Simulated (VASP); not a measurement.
A run of VASP 6.6.1 is set up as follows.

Contents of INCAR:

```
SYSTEM = Ge2Sb3Se
  PREC = Accurate
  ENCUT = 500
  EDIFF = 1E-6
  ISMEAR = 0
  SIGMA = 0.1
  LREAL = .FALSE.
  LASPH = .TRUE.
  NELM = 120
  ALGO = Normal
  ISIF = 2
  LWAVE = .FALSE.
  LCHARG = .FALSE.
  GGA = PE
  NBANDS = 34
  GGA_COMPAT = .FALSE.
```

KPOINTS

```
regular mesh
0
G
  3 3 4
  0 0 0
```

File POSCAR:

```
Ge2Sb3Se
1.0
    6.8162817600      0.0000000000      0.0000000000
   -3.4081408800      5.9030731600      0.0000000000
    0.0000000000      0.0000000000      3.7628302300
Ge Sb Se
2 3 1
Direct
    0.3333333300      0.6666666700      0.0000000000
    0.6666666700      0.3333333300      0.0000000000
    0.5000000000      0.0000000000      0.5000000000
    0.5000000000      0.5000000000      0.5000000000
    0.0000000000      0.5000000000      0.5000000000
    0.0000000000      0.0000000000      0.0000000000
```

Potentials or basis: VASP PAW PBE potentials, release 64 (Ge_d, Sb, Se).

Launch:

```bash
$ cat potpaw_PBE.64/Ge_d/POTCAR potpaw_PBE.64/Sb/POTCAR potpaw_PBE.64/Se/POTCAR > POTCAR
$ mpirun -np 1 vasp_std > vasp.out
```

Q: Predict the band gap on the k mesh.

A: Zero (an odd number of electrons rules out a gap without spin polarisation).

Q: Predict the pressure.

A: 7.4 GPa.

Stress tensor (GPa, compression positive):
```
6.44 0.00 0.00
0.00 6.44 0.00
0.00 0.00 9.32
```

Caveat: the k points lie up to 0.42 Å⁻¹ apart, too coarse for converged energies and pressures of a metal; spin-orbit coupling is left out, which moves the levels of the heavy elements; an odd number of electrons without spin polarisation forces a metal; a magnetic or distorted state may lie lower.

Run time: the PBE single point behind this (6 atoms in its input) took 52 s (wall time) on one MPI rank of Intel Xeon (Emerald Rapids). The host was shared with other jobs.
